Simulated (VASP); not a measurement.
# Cd2O (I4/mmm) in VASP: single point with PBE

Aim: the single point of Cd2O with PBE.

Program: VASP 6.6.1. These are calculated values, not measurements. Logs are shortened: lines on timing, memory, paths and dates and some standing lists are left out, and cuts for length are marked.

**1. The cell of the first run**

Symmetry: I4/mmm, No. 139, tetragonal system. The conventional cell has a = 7.079 Å, b = 7.079 Å, c = 4.935 Å, α = 90.00°, β = 90.00°, γ = 90.00°. Cd (site symmetry m2m) has 1 O at 2.17 Å and 1 Cd at 2.74 Å within 2.9 Å. Within 2.9 Å of O (site symmetry 4/mmm) lie 4 Cd at 2.17 Å and 2 O at 2.47 Å. Within 3.3 Å of O (site symmetry 4/mmm) lie 2 O at 2.47 Å and 8 Cd at 3.29 Å.

The cell was generated, and may not be a known phase.

**2. Single point, PBE**

INCAR

```
PREC = Accurate
ENCUT = 600
EDIFF = 1E-6
ISMEAR = 0
SIGMA = 0.2
LREAL = False
LASPH = True
NELM = 120
ALGO = Normal
ISIF = 2
LWAVE = False
LCHARG = False
GGA = PE
NBANDS = 39
GGA_COMPAT = False
```

KPOINTS

```
Automatic mesh
0
Gamma
  4 4 4
```

POSCAR

```
Cd2O
1.0
   -3.5392806366      3.5392806366      2.4674731233
    3.5392806366     -3.5392806366      2.4674731233
    3.5392806366      3.5392806366     -2.4674731233
Cd O
4 2
Direct
    0.0000000000      0.3066845295      0.3066845295
    0.0000000000      0.6933154705      0.6933154705
    0.3066845295      0.0000000000      0.3066845295
    0.6933154705      0.0000000000      0.6933154705
    0.0000000000      0.0000000000      0.0000000000
    0.5000000000      0.5000000000      0.0000000000
```

Potentials or basis: VASP PAW PBE potentials, release 64 (Cd, O).

On the command line:

```console
cat potpaw_PBE.64/Cd/POTCAR potpaw_PBE.64/O/POTCAR > POTCAR
mpirun -np 1 vasp_std > vasp.out
```

OUTCAR:

```text
PREC = Accurate
   ENCUT = 600
   EDIFF = 1E-6
   ISMEAR = 0
   LREAL = False
   LASPH = True
   NELM = 120
   ISIF = 2
   GGA = PE

 ion  position               nearest neighbor table
   1  0.000  0.307  0.307-   5 2.17   2 2.74   3 3.07   4 3.07   4 3.14   4 3.14   3 3.14   3 3.14

   2  0.000  0.693  0.693-   5 2.17   1 2.74   4 3.07   3 3.07   4 3.14   3 3.14   4 3.14   3 3.14

   3  0.307  0.000  0.307-   5 2.17   4 2.74   1 3.07   2 3.07   1 3.14   2 3.14   2 3.14   1 3.14

   4  0.693  0.000  0.693-   5 2.17   3 2.74   1 3.07   2 3.07   1 3.14   2 3.14   2 3.14   1 3.14

   5  0.000  0.000  0.000-   1 2.17   2 2.17   3 2.17   4 2.17
   6  0.500  0.500  0.000-

  LATTYP: Found a body centered tetragonal cell.
 ALAT       =     7.0785612732
 C/A-ratio  =     0.6971679775

  Lattice vectors:

 A1 = (  -3.5392806366,   3.5392806366,   2.4674731233)
 A2 = (   3.5392806366,  -3.5392806366,   2.4674731233)
 A3 = (   3.5392806366,   3.5392806366,  -2.4674731233)

Analysis of symmetry for initial positions (statically):
=====================================================================
 Subroutine PRICEL returns:
 Original cell was already a primitive cell.

 Routine SETGRP: Setting up the symmetry group for a
 body centered tetragonal supercell.

 Subroutine GETGRP returns: Found 16 space group operations
 (whereof 16 operations were pure point group operations)
 out of a pool of 16 trial point group operations.

The static configuration has the point symmetry D_4h.

Analysis of symmetry for dynamics (positions and initial velocities):
=====================================================================
 Subroutine PRICEL returns:
 Original cell was already a primitive cell.

 Routine SETGRP: Setting up the symmetry group for a
 body centered tetragonal supercell.

 Subroutine GETGRP returns: Found 16 space group operations
 (whereof 16 operations were pure point group operations)
 out of a pool of 16 trial point group operations.

The dynamic configuration has the point symmetry D_4h.

 Subroutine INISYM returns: Found 16 space group operations
 (whereof 16 operations are pure point group operations),
 and found     1 'primitive' translations

----------------------------------------------------------------------------------------

                                     Primitive cell

  volume of cell :     123.6353

  direct lattice vectors                    reciprocal lattice vectors
    -3.539280637  3.539280637  2.467473123     0.000000000  0.141271646  0.202636452
     3.539280637 -3.539280637  2.467473123     0.141271646  0.000000000  0.202636452
     3.539280637  3.539280637 -2.467473123     0.141271646  0.141271646  0.000000000

  length of vectors
     5.580451457  5.580451457  5.580451457     0.247020667  0.247020667  0.199788277

  position of ions in fractional coordinates (direct lattice)
     0.000000000  0.306684530  0.306684530
     0.000000000  0.693315470  0.693315470
     0.306684530  0.000000000  0.306684530
     0.693315470  0.000000000  0.693315470
     0.000000000  0.000000000  0.000000000
     0.500000000  0.500000000  0.000000000

  ion indices of the primitive-cell ions
   primitive index   ion index
                 1           1
                 2           2
                 3           3
                 4           4
                 5           5
                 6           6

----------------------------------------------------------------------------------------

 KPOINTS: Automatic mesh

Automatic generation of k-mesh.
 Grid dimensions read from file:
 generate k-points for:    4    4    4

 Generating k-lattice:

  Cartesian coordinates                     Fractional coordinates (reciprocal lattice)
     0.000000000  0.035317911  0.050659113     0.250000000  0.000000000 -0.000000000
     0.035317911  0.000000000  0.050659113     0.000000000  0.250000000 -0.000000000
     0.035317911  0.035317911  0.000000000     0.000000000  0.000000000  0.250000000

  Length of vectors
     0.061755167  0.061755167  0.049947069

  Shift w.r.t. Gamma in fractional coordinates (k-lattice)
     0.000000000  0.000000000  0.000000000

 Subroutine IBZKPT returns following result:
 ===========================================

 Found     13 irreducible k-points:

 Following reciprocal coordinates:
            Coordinates               Weight
  0.000000  0.000000  0.000000      1.000000
  0.250000 -0.000000  0.000000      8.000000
  0.500000 -0.000000  0.000000      4.000000
  0.250000  0.250000  0.000000      8.000000
  0.500000  0.250000  0.000000     16.000000
 -0.250000  0.250000  0.000000      4.000000
  0.500000  0.500000  0.000000      2.000000
  0.250000  0.250000  0.250000      2.000000
 -0.250000  0.250000  0.250000      4.000000
  0.500000  0.500000  0.250000      4.000000
 -0.250000  0.500000  0.250000      8.000000
 -0.250000 -0.250000  0.250000      2.000000
  0.500000  0.500000  0.500000      1.000000
   k-points           NKPTS =     13   k-points in BZ     NKDIM =     13   number of bands    NBANDS=     39
   number of dos      NEDOS =    301   number of ions     NIONS =      6
   total plane-waves  NPLWV = 110592
   dimension x,y,z NGX =    48 NGY =   48 NGZ =   48
   dimension x,y,z NGXF=    96 NGYF=   96 NGZF=   96
   ions per type =               4   2
   NGX,Y,Z   is equivalent  to a cutoff of  14.30, 14.30, 14.30 a.u.
   NGXF,Y,Z  is equivalent  to a cutoff of  28.60, 28.60, 28.60 a.u.
 SYSTEM =  unknown system
   PREC   = accura    normal or accurate (medium, high low for compatibility)
   ISTART =      0    job   : 0-new  1-cont  2-samecut
   ICHARG =      2    charge: 1-file 2-atom 10-const
   ISPIN  =      1    spin polarized calculation?
   LNONCOLLINEAR =      F non collinear calculations
   LSORBIT =      F    spin-orbit coupling
   LASPH  =      T    aspherical Exc in radial PAW
   ENCUT  =  600.0 eV  44.10 Ry    6.64 a.u.  11.15 11.15 11.15*2*pi/ulx,y,z
   NELM   =    120;   NELMIN=  2; NELMDL= -5     # of ELM steps
   EDIFF  = 0.1E-05   stopping-criterion for ELM
   LREAL  =      F    real-space projection
   EDIFFG = 0.1E-04   stopping-criterion for IOM
   NSW    =      0    number of steps for IOM
   IBRION =     -1    ionic relax: 0-MD 1-quasi-New 2-CG
   NFREE  =      0    steps in history (QN), initial steepest desc. (CG)
   ISIF   =      2    stress and relaxation
   ISYM   =      2    0-nonsym 1-usesym 2-fastsym
   POTIM  = 0.5000    time-step for ionic-motion
   TEBEG  =    0.0;   TEEND  =   0.0 temperature during run
   PSTRESS=    0.0 pullay stress
   NELECT =      60.0000    total number of electrons
   NUPDOWN=      -1.0000    fix difference up-down
   EMIN   =  10.00;   EMAX   =-10.00  energy-range for DOS
   EFERMI =   0.00;   METHOD = LEGACY
   ISMEAR =     0;   SIGMA  =   0.20  broadening in eV -4-tet -1-fermi 0-gaus
   EFERMI_NEDOS =   21; number of points for ismear=-14 and -15
   IALGO  =     38    algorithm
   IMIX   =      4    mixing-type and parameters
     AMIX     =   0.40;   BMIX     =  1.00
     AMIX_MAG =   1.60;   BMIX_MAG =  1.00
  volume/ion in A,a.u.               =      20.61       139.06
  Fermi-wavevector in a.u.,A,eV,Ry     =   1.286504  2.431140 22.518898  1.655092
  Thomas-Fermi vector in A             =   2.418574
   LORBIT       =      0    0 simple, 1 ext, 2 COOP (PROOUT), +10 PAW based schemes
   GGA     = PE    functional components
   LHFCALC =     F    Hartree Fock is set to
   AEXX    =    0.0000 exact exchange contribution
   IVDW    =     0    specifies the selected vdW correction
   LEPSILON=     F    determine dielectric tensor
   LRPA    =     F    only Hartree local field effects (RPA)
 non-spin polarized calculation
 Gauss-broadening in eV      SIGMA  =   0.20
  energy-cutoff  :      600.00
  volume of cell :      123.64
 maximum number of plane-waves:      4150
 NGX is ok and might be reduce to    48

 number of electron      60.0000001 magnetization

 Free energy of the ion-electron system (eV)
  ---------------------------------------------------
  ext. energy  EPLUGINS =         0.00000000
  ---------------------------------------------------
  free energy    TOTEN  =       -11.72657384 eV

  energy without entropy =      -11.68253352  energy(sigma->0) =      -11.70455368

 E-fermi :   1.5114     XC(G=0):  -9.9515

 val. band max:        1.4254407602   @ k =   0.5000   0.2500   0.0000
 cond. band min:       1.5419452809   @ k =   0.5000   0.5000   0.5000
 fundamental gap:      0.1165045207
 Fermi energy:         1.5113568165

 k-point     1 :       0.0000    0.0000    0.0000
  band No.  band energies     occupation
      1     -17.2830      2.00000
      2     -14.0027      2.00000
      3      -8.0355      2.00000
      4      -8.0018      2.00000
      5      -8.0018      2.00000
      6      -7.8653      2.00000
[... 31 lines left out ...]
     38       6.3231      0.00000
     39       6.3231      0.00000

 k-point     2 :       0.2500   -0.0000    0.0000
  band No.  band energies     occupation
      1     -17.2499      2.00000
      2     -14.0701      2.00000
      3      -8.3310      2.00000
      4      -8.0325      2.00000
      5      -7.9632      2.00000
      6      -7.9160      2.00000
[... 31 lines left out ...]
     38       8.6410      0.00000
     39       8.9027      0.00000

 k-point     3 :       0.5000   -0.0000    0.0000
  band No.  band energies     occupation
      1     -17.2157      2.00000
      2     -14.1379      2.00000
      3      -8.5261      2.00000
      4      -8.0076      2.00000
      5      -7.9901      2.00000
      6      -7.9213      2.00000
[... 370 lines left out ...]
 k-point    12 :      -0.2500   -0.2500    0.2500
  band No.  band energies     occupation
      1     -17.2245      2.00000
      2     -14.1382      2.00000
      3      -8.0945      2.00000
      4      -8.0664      2.00000
      5      -8.0664      2.00000
      6      -7.9222      2.00000
[... 31 lines left out ...]
     38       9.3561      0.00000
     39      11.0365      0.00000

 k-point    13 :       0.5000    0.5000    0.5000
  band No.  band energies     occupation
      1     -17.2735      2.00000
      2     -14.0011      2.00000
      3      -8.2892      2.00000
      4      -8.2054      2.00000
      5      -8.2054      2.00000
      6      -7.9469      2.00000
[... 31 lines left out ...]
     38       9.2387      0.00000
     39       9.5332      0.00000

------------------------ aborting loop because EDIFF is reached ----------------------------------------

  FORCE on cell =-STRESS in cart. coord.  units (eV):
  Direction    XX          YY          ZZ          XY          YZ          ZX
  --------------------------------------------------------------------------------------
  -------------------------------------------------------------------------------------
  Total        0.7337098      0.7337098     -0.1150594      0.0000000     -0.0000000      0.0000000
  in kB        9.5080722      9.5080722     -1.4910429      0.0000000     -0.0000000      0.0000000
  external PRESSURE =       5.8417005 kB  Pullay stress =       0.0000000 kB

 VOLUME and BASIS-vectors are now :
 -----------------------------------------------------------------------------
  energy-cutoff  :      600.00
  volume of cell :      123.64
      direct lattice vectors                 reciprocal lattice vectors
    -3.539280637  3.539280637  2.467473123     0.000000000  0.141271646  0.202636452
     3.539280637 -3.539280637  2.467473123     0.141271646  0.000000000  0.202636452
     3.539280637  3.539280637 -2.467473123     0.141271646  0.141271646  0.000000000

 POSITION                                       TOTAL-FORCE (eV/Angst)
 -----------------------------------------------------------------------------------
      2.17089      0.00000      0.00000         0.085981      0.000000     -0.000000
      4.90768      0.00000      0.00000        -0.085981      0.000000      0.000000
      0.00000      2.17089      0.00000        -0.000000      0.085981     -0.000000
      0.00000      4.90768      0.00000         0.000000     -0.085981      0.000000
      0.00000      0.00000      0.00000         0.000000      0.000000      0.000000
      0.00000      0.00000      2.46747        -0.000000      0.000000     -0.000000
 -----------------------------------------------------------------------------------
    total drift:                                0.000000      0.000000      0.000000

  FREE ENERGIE OF THE ION-ELECTRON SYSTEM (eV)
  ---------------------------------------------------
  free  energy   TOTEN  =       -11.7265738355 eV

  energy  without entropy=      -11.6825335202  energy(sigma->0) =      -11.70455368
```

Run time: 2.8 min. Hardware: 1 thread of Intel Xeon 8481C, shared host; peak memory 0.34 GiB.

Results:

* Free energy: -11.7266 eV
* Pressure: 0.6 GPa
* Largest force: 0.086 eV/Å
* Band gap on the k mesh: zero (bands 30 and 31 overlap by 0.97 eV)

Forces on the atoms (eV/Å):
```
Cd   0.086  0.000  0.000
Cd  -0.086  0.000  0.000
Cd   0.000  0.086  0.000
Cd   0.000 -0.086  0.000
O    0.000  0.000  0.000
O    0.000  0.000  0.000
```

Caveat: the k points lie up to 0.39 Å⁻¹ apart, too coarse for converged energies and pressures of a metal.

The gap in the log of VASP goes by the Fermi energy; the results here count the filled bands.